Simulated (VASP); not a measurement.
# BaTiO3 (P4mm) in VASP: a series of runs

BaTiO3 is run at these levels: r2SCAN; tasks: single point.

All numbers are computed with VASP 6.6.1; they aren't measurements. Logs are shortened: lines on timing, memory, paths and dates and some standing lists are left out, and cuts for length are marked.

## (1) The cell of the first run

The structure is tetragonal, space group P4mm (No. 99). Conventional cell: a = 3.973 Å, b = 3.973 Å, c = 4.296 Å, α = 90.00°, β = 90.00°, γ = 90.00°. Ba (site symmetry 4mm) has 12 O at 2.81 to 3.04 Å and 8 Ti at 3.49 to 3.58 Å within 3.7 Å. Ti (site symmetry 4mm) has 5 O at 1.79 to 2.00 Å within 2.4 Å. Within 2.7 Å of O (site symmetry 2mm) lie 2 Ti at 2.00 Å. Within 2.4 Å of O (site symmetry 4mm) lie 1 Ti at 1.79 Å.

## (2) Single point, r2SCAN

The input, POSCAR:

```
BaTiO3
1.0
    3.9727519242      0.0000000000      0.0000000000
    0.0000000000      3.9727519242      0.0000000000
    0.0000000000      0.0000000000      4.2964239628
Ba Ti O
1 1 3
Direct
    0.5000000000      0.5000000000      0.5964468438
    0.0000000000      0.0000000000      0.1136734497
    0.0000000000      0.5000000000      0.0594218688
    0.5000000000      0.0000000000      0.0594218688
    0.0000000000      0.0000000000      0.5310329590
```

The input, INCAR.step1:

```
SYSTEM = BaTiO3
ALGO = Normal
EDIFF = 1E-4
ENCUT = 520
GGA = PE
ISMEAR = 0
LASPH = .True.
LCHARG = .False.
LREAL = .False.
LWAVE = .True.
NBANDS = 28
NELM = 100
PREC = Accurate
SIGMA = 0.02
```

The input, INCAR.step2:

```
SYSTEM = BaTiO3
ALGO = Normal
EDIFF = 1E-6
ENCUT = 520
ISIF = 2
ISMEAR = 0
ISTART = 1
LASPH = .True.
LCHARG = .False.
LMIXTAU = .True.
LREAL = .False.
LWAVE = .False.
METAGGA = R2SCAN
NBANDS = 28
NELM = 100
PREC = Accurate
SIGMA = 0.02
```

The input, KPOINTS:

```
k-points
0
Gamma
  8 8 8
  0 0 0
```

Potentials or basis: VASP PAW PBE potentials, release 64 (Ba_sv, Ti_sv, O).

The run is started by

```sh
cat potpaw_PBE.64/Ba_sv/POTCAR potpaw_PBE.64/Ti_sv/POTCAR potpaw_PBE.64/O/POTCAR > POTCAR
cp INCAR.step1 INCAR
mpirun -np 1 vasp_std > vasp.out
cp INCAR.step2 INCAR
mpirun -np 1 vasp_std > vasp.out
```

OUTCAR:

```text
SYSTEM = BaTiO3
   EDIFF = 1E-6
   ENCUT = 520
   ISIF = 2
   ISMEAR = 0
   ISTART = 1
   LASPH = .True.
   LREAL = .False.
   METAGGA = R2SCAN
   NELM = 100
   PREC = Accurate

 ion  position               nearest neighbor table
   1  0.500  0.500  0.596-   3 2.81   4 2.81   4 2.81   3 2.81   5 2.82   5 2.82   5 2.82   5 2.82
                             3 3.04   4 3.04   3 3.04   4 3.04   2 3.49   2 3.49   2 3.49   2 3.49
   2  0.000  0.000  0.114-   5 1.79   4 2.00   3 2.00   3 2.00   4 2.00   1 3.49   1 3.49   1 3.49
                             1 3.49   1 3.58   1 3.58   1 3.58   1 3.58
   3  0.000  0.500  0.059-   2 2.00   2 2.00   1 2.81   1 2.81   1 3.04   1 3.04
   4  0.500  0.000  0.059-   2 2.00   2 2.00   1 2.81   1 2.81   1 3.04   1 3.04
   5  0.000  0.000  0.531-   2 1.79   1 2.82   1 2.82   1 2.82   1 2.82

  LATTYP: Found a simple tetragonal cell.
 ALAT       =     3.9727519242
 C/A-ratio  =     1.0814730053

  Lattice vectors:

 A1 = (   3.9727519242,   0.0000000000,   0.0000000000)
 A2 = (   0.0000000000,   3.9727519242,   0.0000000000)
 A3 = (   0.0000000000,   0.0000000000,   4.2964239628)

Analysis of symmetry for initial positions (statically):
=====================================================================
 Subroutine PRICEL returns:
 Original cell was already a primitive cell.

 Routine SETGRP: Setting up the symmetry group for a
 simple tetragonal supercell.

 Subroutine GETGRP returns: Found  8 space group operations
 (whereof  8 operations were pure point group operations)
 out of a pool of 16 trial point group operations.

The static configuration has the point symmetry C_4v.

Analysis of symmetry for dynamics (positions and initial velocities):
=====================================================================
 Subroutine PRICEL returns:
 Original cell was already a primitive cell.

 Routine SETGRP: Setting up the symmetry group for a
 simple tetragonal supercell.

 Subroutine GETGRP returns: Found  8 space group operations
 (whereof  8 operations were pure point group operations)
 out of a pool of 16 trial point group operations.

The dynamic configuration has the point symmetry C_4v.

 Subroutine INISYM returns: Found  8 space group operations
 (whereof  8 operations are pure point group operations),
 and found     1 'primitive' translations

----------------------------------------------------------------------------------------

                                     Primitive cell

  volume of cell :      67.8094

  direct lattice vectors                    reciprocal lattice vectors
     3.972751924  0.000000000  0.000000000     0.251714685  0.000000000  0.000000000
     0.000000000  3.972751924  0.000000000     0.000000000  0.251714685  0.000000000
     0.000000000  0.000000000  4.296423963     0.000000000  0.000000000  0.232751704

  length of vectors
     3.972751924  3.972751924  4.296423963     0.251714685  0.251714685  0.232751704

  position of ions in fractional coordinates (direct lattice)
     0.500000000  0.500000000  0.596446844
     0.000000000  0.000000000  0.113673450
     0.000000000  0.500000000  0.059421869
     0.500000000  0.000000000  0.059421869
     0.000000000  0.000000000  0.531032959

  ion indices of the primitive-cell ions
   primitive index   ion index
                 1           1
                 2           2
                 3           3
                 4           4
                 5           5

----------------------------------------------------------------------------------------

 KPOINTS: k-points

Automatic generation of k-mesh.
 Grid dimensions read from file:
 generate k-points for:    8    8    8

 Generating k-lattice:

  Cartesian coordinates                     Fractional coordinates (reciprocal lattice)
     0.031464336  0.000000000  0.000000000     0.125000000  0.000000000  0.000000000
     0.000000000  0.031464336  0.000000000     0.000000000  0.125000000  0.000000000
     0.000000000  0.000000000  0.029093963     0.000000000  0.000000000  0.125000000

  Length of vectors
     0.031464336  0.031464336  0.029093963

  Shift w.r.t. Gamma in fractional coordinates (k-lattice)
     0.000000000  0.000000000  0.000000000

 Subroutine IBZKPT returns following result:
 ===========================================

 Found     75 irreducible k-points:

 Following reciprocal coordinates:
            Coordinates               Weight
  0.000000  0.000000  0.000000      1.000000
  0.125000  0.000000  0.000000      4.000000
  0.250000  0.000000  0.000000      4.000000
  0.375000  0.000000  0.000000      4.000000
  0.500000  0.000000  0.000000      2.000000
  0.125000  0.125000  0.000000      4.000000
[... 16 lines left out ...]
  0.375000  0.125000  0.125000     16.000000
  0.500000  0.125000  0.125000      8.000000
 [... further k-points ...]
   k-points           NKPTS =     75   k-points in BZ     NKDIM =     75   number of bands    NBANDS=     28
   number of dos      NEDOS =    301   number of ions     NIONS =      5
   total plane-waves  NPLWV =  28800
   dimension x,y,z NGX =    30 NGY =   30 NGZ =   32
   dimension x,y,z NGXF=    60 NGYF=   60 NGZF=   64
   ions per type =               1   1   3
   NGX,Y,Z   is equivalent  to a cutoff of  12.55, 12.55, 12.38 a.u.
   NGXF,Y,Z  is equivalent  to a cutoff of  25.11, 25.11, 24.76 a.u.
 SYSTEM =  BaTiO3
   PREC   = accura    normal or accurate (medium, high low for compatibility)
   ISTART =      1    job   : 0-new  1-cont  2-samecut
   ICHARG =      0    charge: 1-file 2-atom 10-const
   ISPIN  =      1    spin polarized calculation?
   LNONCOLLINEAR =      F non collinear calculations
   LSORBIT =      F    spin-orbit coupling
   LASPH  =      T    aspherical Exc in radial PAW
   ENCUT  =  520.0 eV  38.22 Ry    6.18 a.u.   7.39  7.39  7.99*2*pi/ulx,y,z
   NELM   =    100;   NELMIN=  2; NELMDL=  0     # of ELM steps
   EDIFF  = 0.1E-05   stopping-criterion for ELM
   LREAL  =      F    real-space projection
   EDIFFG = 0.1E-04   stopping-criterion for IOM
   NSW    =      0    number of steps for IOM
   IBRION =     -1    ionic relax: 0-MD 1-quasi-New 2-CG
   NFREE  =      0    steps in history (QN), initial steepest desc. (CG)
   ISIF   =      2    stress and relaxation
   ISYM   =      2    0-nonsym 1-usesym 2-fastsym
   POTIM  = 0.5000    time-step for ionic-motion
   TEBEG  =    0.0;   TEEND  =   0.0 temperature during run
   PSTRESS=    0.0 pullay stress
   NELECT =      40.0000    total number of electrons
   NUPDOWN=      -1.0000    fix difference up-down
   EMIN   =  10.00;   EMAX   =-10.00  energy-range for DOS
   EFERMI =   0.00;   METHOD = LEGACY
   ISMEAR =     0;   SIGMA  =   0.02  broadening in eV -4-tet -1-fermi 0-gaus
   EFERMI_NEDOS =   21; number of points for ismear=-14 and -15
   IALGO  =     38    algorithm
   IMIX   =      4    mixing-type and parameters
     AMIX     =   0.40;   BMIX     =  1.00
     AMIX_MAG =   1.60;   BMIX_MAG =  1.00
  volume/ion in A,a.u.               =      13.56        91.52
  Fermi-wavevector in a.u.,A,eV,Ry     =   1.372982  2.594560 25.648062  1.885079
  Thomas-Fermi vector in A             =   2.498540
   LORBIT       =      0    0 simple, 1 ext, 2 COOP (PROOUT), +10 PAW based schemes
   METAGGA = R2SCAN    functional components
   LHFCALC =     F    Hartree Fock is set to
   AEXX    =    0.0000 exact exchange contribution
   IVDW    =     0    specifies the selected vdW correction
   LEPSILON=     F    determine dielectric tensor
   LRPA    =     F    only Hartree local field effects (RPA)
 non-spin polarized calculation
 Gauss-broadening in eV      SIGMA  =   0.02
  energy-cutoff  :      520.00
  volume of cell :       67.81
 maximum number of plane-waves:      1856
 NGX is ok and might be reduce to    30

 number of electron      39.9999981 magnetization

 Free energy of the ion-electron system (eV)
  ---------------------------------------------------
  ext. energy  EPLUGINS =         0.00000000
  ---------------------------------------------------
  free energy    TOTEN  =       -74.23646555 eV

  energy without entropy =      -74.23646555  energy(sigma->0) =      -74.23646555

 E-fermi :   3.5836     XC(G=0): -11.5649

 val. band max:        3.4186123463   @ k =   0.5000   0.5000   0.5000
 cond. band min:       5.6160879384   @ k =   0.0000   0.0000   0.0000
 fundamental gap:      2.1974755921
 Fermi energy:         3.5836240892

 k-point     1 :       0.0000    0.0000    0.0000
  band No.  band energies     occupation
      1     -55.4838      2.00000
      2     -30.8136      2.00000
      3     -30.6187      2.00000
      4     -30.6187      2.00000
      5     -22.6046      2.00000
      6     -14.6326      2.00000
[... 20 lines left out ...]
     27       9.0612      0.00000
     28      10.6594      0.00000

 k-point     2 :       0.1250    0.0000    0.0000
  band No.  band energies     occupation
      1     -55.4836      2.00000
      2     -30.8133      2.00000
      3     -30.6277      2.00000
      4     -30.6184      2.00000
      5     -22.5880      2.00000
      6     -14.6337      2.00000
[... 20 lines left out ...]
     27       9.3441      0.00000
     28      11.0328      0.00000

 k-point     3 :       0.2500    0.0000    0.0000
  band No.  band energies     occupation
      1     -55.4831      2.00000
      2     -30.8124      2.00000
      3     -30.6492      2.00000
      4     -30.6176      2.00000
      5     -22.5476      2.00000
      6     -14.6785      2.00000
[... 20 lines left out ...]
     27      10.0424      0.00000
     28      11.8308      0.00000

 k-point     4 :       0.3750    0.0000    0.0000
  band No.  band energies     occupation
      1     -55.4827      2.00000
      2     -30.8116      2.00000
      3     -30.6707      2.00000
      4     -30.6169      2.00000
      5     -22.5065      2.00000
      6     -14.7616      2.00000
[... 578 lines left out ...]
     27      10.3561      0.00000
     28      11.7157      0.00000

 k-point    23 :       0.3750    0.1250    0.1250
  band No.  band energies     occupation
      1     -55.4825      2.00000
      2     -30.8146      2.00000
      3     -30.6701      2.00000
      4     -30.6256      2.00000
      5     -22.4890      2.00000
      6     -14.6645      2.00000
[... 20 lines left out ...]
     27      11.1370      0.00000
     28      12.0386      0.00000

 k-point    24 :       0.5000    0.1250    0.1250
  band No.  band energies     occupation
      1     -55.4823      2.00000
      2     -30.8142      2.00000
      3     -30.6789      2.00000
      4     -30.6253      2.00000
      5     -22.4731      2.00000
      6     -14.6930      2.00000
[... 20 lines left out ...]
     27      11.5132      0.00000
     28      12.2242      0.00000

 [... further k-points ...]
[... 5 lines left out ...]
  --------------------------------------------------------------------------------------
  -------------------------------------------------------------------------------------
  Total       -0.7948898     -0.7948898     -0.8844981      0.0000000      0.0000000      0.0000000
  in kB      -18.7813796    -18.7813796    -20.8986136      0.0000000      0.0000000      0.0000000
  external PRESSURE =     -19.4871242 kB  Pullay stress =       0.0000000 kB

 VOLUME and BASIS-vectors are now :
 -----------------------------------------------------------------------------
  energy-cutoff  :      520.00
  volume of cell :       67.81
      direct lattice vectors                 reciprocal lattice vectors
     3.972751924  0.000000000  0.000000000     0.251714685  0.000000000  0.000000000
     0.000000000  3.972751924  0.000000000     0.000000000  0.251714685  0.000000000
     0.000000000  0.000000000  4.296423963     0.000000000  0.000000000  0.232751704

 POSITION                                       TOTAL-FORCE (eV/Angst)
 -----------------------------------------------------------------------------------
      1.98638      1.98638      2.56259         0.000000     -0.000000     -0.047617
      0.00000      0.00000      0.48839         0.000000      0.000000     -0.195644
      0.00000      1.98638      0.25530         0.000000      0.000000      0.025791
      1.98638      0.00000      0.25530        -0.000000      0.000000      0.025791
      0.00000      0.00000      2.28154        -0.000000      0.000000      0.191678
 -----------------------------------------------------------------------------------
    total drift:                                0.000000     -0.000000      0.001738

  FREE ENERGIE OF THE ION-ELECTRON SYSTEM (eV)
  ---------------------------------------------------
  free  energy   TOTEN  =       -74.2364655545 eV

  energy  without entropy=      -74.2364655545  energy(sigma->0) =      -74.23646555
```

It took 3.2 min on 1 thread of Intel Xeon 6975P-C (Granite Rapids), shared host; peak memory 0.28 GiB.

Results:

* Free energy: -74.2365 eV
* Pressure: -1.9 GPa
* Largest force: 0.196 eV/Å
* Band gap on the k mesh: 2.20 eV (least direct gap 2.85 eV)

Forces on the atoms (eV/Å):
```
Ba   0.000  0.000 -0.048
Ti   0.000  0.000 -0.196
O    0.000  0.000  0.026
O    0.000  0.000  0.026
O    0.000  0.000  0.192
```

Caveat: the PAW data sets were made with another functional, which shifts forces and pressure a little; spin-orbit coupling is left out, which moves the levels of the heavy elements. A k mesh can miss the band edges.

[end of part 1 of 2]
